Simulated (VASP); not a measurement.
# BP (F-43m) in VASP: elastic constants with LDA

Aim: the elastic constants of BP with LDA.

Everything below comes from runs of VASP 6.6.1. Logs are shortened: lines on timing, memory, paths and dates and some standing lists are left out, and cuts for length are marked.

## (1) The cell of the first run

The structure is cubic, space group F-43m (No. 216). Conventional cell: a = 4.491 Å, b = 4.491 Å, c = 4.491 Å, α = 90.00°, β = 90.00°, γ = 90.00°. Within 2.6 Å of B (site symmetry -43m) lie 4 P at 1.94 Å. P (site symmetry -43m) has 4 B at 1.94 Å within 2.6 Å.

## (2) Elastic constants, LDA

INCAR

```
PREC = Accurate
ENCUT = 500
EDIFF = 1E-8
ISMEAR = 0
SIGMA = 0.01
LREAL = F
LASPH = T
NELM = 120
ALGO = Normal
ISIF = 3
LWAVE = F
LCHARG = T
IBRION = 6
NFREE = 2
POTIM = 0.015
NSW = 1
GGA_COMPAT = F
```

KPOINTS

```
regular mesh
0
Gamma
  10 10 10
```

POSCAR

```
BP
1.0
    0.0000000000      2.2453815682      2.2453815682
    2.2453815682      0.0000000000      2.2453815682
    2.2453815682      2.2453815682      0.0000000000
B P
1 1
Direct
    0.0000000000      0.0000000000      0.0000000000
    0.7500000000      0.7500000000      0.7500000000
```

Potentials or basis: VASP PAW LDA potentials, release 64 (B, P).

On the command line:

```sh
$ cat potpaw_LDA.64/B/POTCAR potpaw_LDA.64/P/POTCAR > POTCAR
$ mpirun -np 1 vasp_std > vasp.out
```

OUTCAR:

```text
PREC = Accurate
   ENCUT = 500
   EDIFF = 1E-8
   ISMEAR = 0
   LREAL = F
   LASPH = T
   NELM = 120
   ISIF = 3
   IBRION = 6
   NFREE = 2
   POTIM = 0.015
   NSW = 1

 ion  position               nearest neighbor table
   1  0.000  0.000  0.000-   2 1.94   2 1.94   2 1.94   2 1.94
   2  0.750  0.750  0.750-   1 1.94   1 1.94   1 1.94   1 1.94

  LATTYP: Found a face centered cubic cell.
 ALAT       =     4.4907631364

  Lattice vectors:

 A1 = (   0.0000000000,   2.2453815682,   2.2453815682)
 A2 = (   2.2453815682,   0.0000000000,   2.2453815682)
 A3 = (   2.2453815682,   2.2453815682,   0.0000000000)

Analysis of symmetry for initial positions (statically):
=====================================================================
 Subroutine PRICEL returns:
 Original cell was already a primitive cell.

 Routine SETGRP: Setting up the symmetry group for a
 face centered cubic supercell.

 Subroutine GETGRP returns: Found 24 space group operations
 (whereof 24 operations were pure point group operations)
 out of a pool of 48 trial point group operations.

The static configuration has the point symmetry T_d .

Analysis of symmetry for dynamics (positions and initial velocities):
=====================================================================
 Subroutine PRICEL returns:
 Original cell was already a primitive cell.

 Routine SETGRP: Setting up the symmetry group for a
 face centered cubic supercell.

 Subroutine GETGRP returns: Found 24 space group operations
 (whereof 24 operations were pure point group operations)
 out of a pool of 48 trial point group operations.

The dynamic configuration has the point symmetry T_d .

 Subroutine INISYM returns: Found 24 space group operations
 (whereof 24 operations are pure point group operations),
 and found     1 'primitive' translations

----------------------------------------------------------------------------------------

                                     Primitive cell

  volume of cell :      22.6413

  direct lattice vectors                    reciprocal lattice vectors
     0.000000000  2.245381568  2.245381568    -0.222679302  0.222679302  0.222679302
     2.245381568  0.000000000  2.245381568     0.222679302 -0.222679302  0.222679302
     2.245381568  2.245381568  0.000000000     0.222679302  0.222679302 -0.222679302

  length of vectors
     3.175449066  3.175449066  3.175449066     0.385691865  0.385691865  0.385691865

  position of ions in fractional coordinates (direct lattice)
     0.000000000  0.000000000  0.000000000
     0.750000000  0.750000000  0.750000000

  ion indices of the primitive-cell ions
   primitive index   ion index
                 1           1
                 2           2

----------------------------------------------------------------------------------------

 KPOINTS: regular mesh

Automatic generation of k-mesh.
 Grid dimensions read from file:
 generate k-points for:   10   10   10

 Generating k-lattice:

  Cartesian coordinates                     Fractional coordinates (reciprocal lattice)
    -0.022267930  0.022267930  0.022267930     0.100000000  0.000000000  0.000000000
     0.022267930 -0.022267930  0.022267930     0.000000000  0.100000000  0.000000000
     0.022267930  0.022267930 -0.022267930     0.000000000  0.000000000  0.100000000

  Length of vectors
     0.038569186  0.038569186  0.038569186

  Shift w.r.t. Gamma in fractional coordinates (k-lattice)
     0.000000000  0.000000000  0.000000000

[... 102 lines left out ...]

  FORCE on cell =-STRESS in cart. coord.  units (eV):
  Direction    XX          YY          ZZ          XY          YZ          ZX
  --------------------------------------------------------------------------------------
  -------------------------------------------------------------------------------------
  Total       -0.0197548     -0.0197548     -0.0197548      0.0000000     -0.0000000      0.0000000
  in kB       -1.3979237     -1.3979237     -1.3979237      0.0000000     -0.0000000      0.0000000
  external PRESSURE =      -1.3979237 kB  Pullay stress =       0.0000000 kB
[... 89 lines left out ...]
  FREE ENERGIE OF THE ION-ELECTRON SYSTEM (eV)
  ---------------------------------------------------
  free  energy   TOTEN  =       -14.3936218383 eV

  energy  without entropy=      -14.3936218383  energy(sigma->0) =      -14.39362184

[... ionic steps 4 to 14 ...]

--------------------------------------- Ionic step       15  -------------------------------------------

 number of electron       8.0000001 magnetization

------------------------ aborting loop because EDIFF is reached ----------------------------------------
[... 67 lines left out ...]
--------------------------------------- Ionic step       17  -------------------------------------------

 number of electron       8.0000000 magnetization

 Free energy of the ion-electron system (eV)
  ---------------------------------------------------
  ext. energy  EPLUGINS =         0.00000000
  ---------------------------------------------------
  free energy    TOTEN  =       -14.39685178 eV

  energy without entropy =      -14.39685178  energy(sigma->0) =      -14.39685178

 E-fermi :   7.9513     XC(G=0): -11.2180

 val. band max:        7.9023982884   @ k =   0.0000   0.0000   0.0000
 cond. band min:       8.9338646474   @ k =   0.0000   0.4000   0.4000
 fundamental gap:      1.0314663591
 Fermi energy:         7.9512531668

 k-point     1 :       0.0000    0.0000    0.0000
  band No.  band energies     occupation
      1      -7.8851      2.00000
      2       7.6668      2.00000
      3       7.7858      2.00000
      4       7.9024      2.00000
      5      11.1351      0.00000
      6      11.2118      0.00000
      7      11.2916      0.00000
      8      15.6355      0.00000
[... 243 lines left out ...]
 k-point    24 :       0.4000    0.3000    0.0000
  band No.  band energies     occupation
      1      -4.8697      2.00000
      2       1.6550      2.00000
      3       3.5915      2.00000
      4       4.1833      2.00000
      5       9.5286      0.00000
      6      11.3160      0.00000
      7      17.3674      0.00000
      8      17.4285      0.00000

 [... further k-points ...]

------------------------ aborting loop because EDIFF is reached ----------------------------------------

  FORCE on cell =-STRESS in cart. coord.  units (eV):
  Direction    XX          YY          ZZ          XY          YZ          ZX
  --------------------------------------------------------------------------------------
  -------------------------------------------------------------------------------------
  Total       -0.0192700     -0.0151122     -0.0151122      0.0000000     -0.1210600      0.0000000
  in kB       -1.3636137     -1.0693930     -1.0693930      0.0000000     -8.5666440      0.0000000
  external PRESSURE =      -1.1674666 kB  Pullay stress =       0.0000000 kB
[... 17 lines left out ...]
  FREE ENERGIE OF THE ION-ELECTRON SYSTEM (eV)
  ---------------------------------------------------
  free  energy   TOTEN  =       -14.3968517818 eV

  energy  without entropy=      -14.3968517818  energy(sigma->0) =      -14.39685178

 INTERNAL STRAIN TENSORS FROM STRAINED CELLS
 ============================================

 INTERNAL STRAIN TENSOR FOR ION    1 for displacements in x,y,z  (eV/Angst):
          X           Y           Z          XY          YZ          ZX
  --------------------------------------------------------------------------------
  x    -0.00000    -0.00000     0.00000     0.00000    -8.08119    -0.00000
  y    -0.00000    -0.00000     0.00000     0.00000     0.00000    -8.08112
  z    -0.00000    -0.00000     0.00000    -8.07995     0.00000     0.00000

 INTERNAL STRAIN TENSORS FROM DISPLACED ATOMS
 ============================================

 INTERNAL STRAIN TENSOR FOR ION    1 for displacements in x,y,z  (eV/Angst):
          X           Y           Z          XY          YZ          ZX
  --------------------------------------------------------------------------------
  x     0.00000     0.00000     0.00000     0.00000    -8.08332     0.00000
  y     0.00000     0.00000     0.00000     0.00000     0.00000    -8.08332
  z     0.00000     0.00000     0.00000    -8.08332     0.00000     0.00000

 INTERNAL STRAIN TENSOR FOR ION    2 for displacements in x,y,z  (eV/Angst):
          X           Y           Z          XY          YZ          ZX
  --------------------------------------------------------------------------------
  x     0.00000     0.00000     0.00000     0.00000     8.07269     0.00000
  y     0.00000    -0.00000     0.00000     0.00000     0.00000     8.07269
  z     0.00000     0.00000     0.00000     8.07269     0.00000     0.00000

 Eigenvectors and eigenvalues of the dynamical matrix
 ----------------------------------------------------

   1 f  =   24.543905 THz   154.213901 2PiTHz  818.696533 cm-1   101.505388 meV
             X         Y         Z           dx          dy          dz
      0.000000  0.000000  0.000000     0.000000    0.860967    0.000000
      3.368072  3.368072  3.368072     0.000000   -0.508661    0.000000
[... 21 lines left out ...]
   6 f/i=    0.000179 THz     0.001122 2PiTHz    0.005958 cm-1     0.000739 meV
             X         Y         Z           dx          dy          dz
      0.000000  0.000000  0.000000     0.000000    0.000000   -0.508661
      3.368072  3.368072  3.368072     0.000000    0.000000   -0.860967

--------------------------------------------------------------------------------------------------------

 ELASTIC MODULI CONTR FROM IONIC RELAXATION (kBar)
 Direction    XX          YY          ZZ          XY          YZ          ZX
 --------------------------------------------------------------------------------
 XX          -0.0000     -0.0000      0.0000      0.0000      0.0000      0.0000
 YY          -0.0000     -0.0000     -0.0000      0.0000     -0.0000      0.0000
 ZZ           0.0000     -0.0000     -0.0000      0.0000     -0.0000      0.0000
 XY           0.0000      0.0000      0.0000   -233.7687     -0.0000     -0.0000
 YZ           0.0000     -0.0000     -0.0000     -0.0000   -233.7687      0.0000
 ZX           0.0000      0.0000      0.0000     -0.0000      0.0000   -233.7687
 --------------------------------------------------------------------------------

 TOTAL ELASTIC MODULI (kBar)
 Direction    XX          YY          ZZ          XY          YZ          ZX
 --------------------------------------------------------------------------------
 XX        3575.6643    835.6375    835.6375     -0.0000     -0.0000     -0.0000
 YY         835.6375   3575.6643    835.6375     -0.0000     -0.0000     -0.0000
 ZZ         835.6375    835.6375   3575.6643     -0.0000      0.0000     -0.0000
 XY          -0.0000     -0.0000     -0.0000   1944.6508     -0.0000     -0.0000
 YZ          -0.0000     -0.0000      0.0000     -0.0000   1944.6508      0.0000
 ZX          -0.0000     -0.0000     -0.0000     -0.0000      0.0000   1944.6508
 --------------------------------------------------------------------------------
```

Wall time 5.7 min (1 thread of Intel Xeon (Emerald Rapids), shared host); peak memory 0.22 GiB.

What came out:

* Elastic constants C11, C12, C44: 358, 84, 194 GPa
* Voigt bulk modulus: 175 GPa
* Highest phonon frequency at Γ, LO-TO splitting left out: 819 cm⁻¹

Phonon frequencies in cm⁻¹ (negative: imaginary):
| q point | frequencies |
| --- | --- |
| (0.000, 0.000, 0.000) | 0 0 0 819 819 819 |

Elastic tensor in Voigt notation (GPa, in the Cartesian axes of the cell as first typed):
```
358  84  84   0   0   0
 84 358  84   0   0   0
 84  84 358   0   0   0
  0   0   0 194   0   0
  0   0   0   0 194   0
  0   0   0   0   0 194
```

Clamped-ion elastic tensor (GPa):
```
358  84  84   0   0   0
 84 358  84   0   0   0
 84  84 358   0   0   0
  0   0   0 218   0   0
  0   0   0   0 218   0
  0   0   0   0   0 218
```
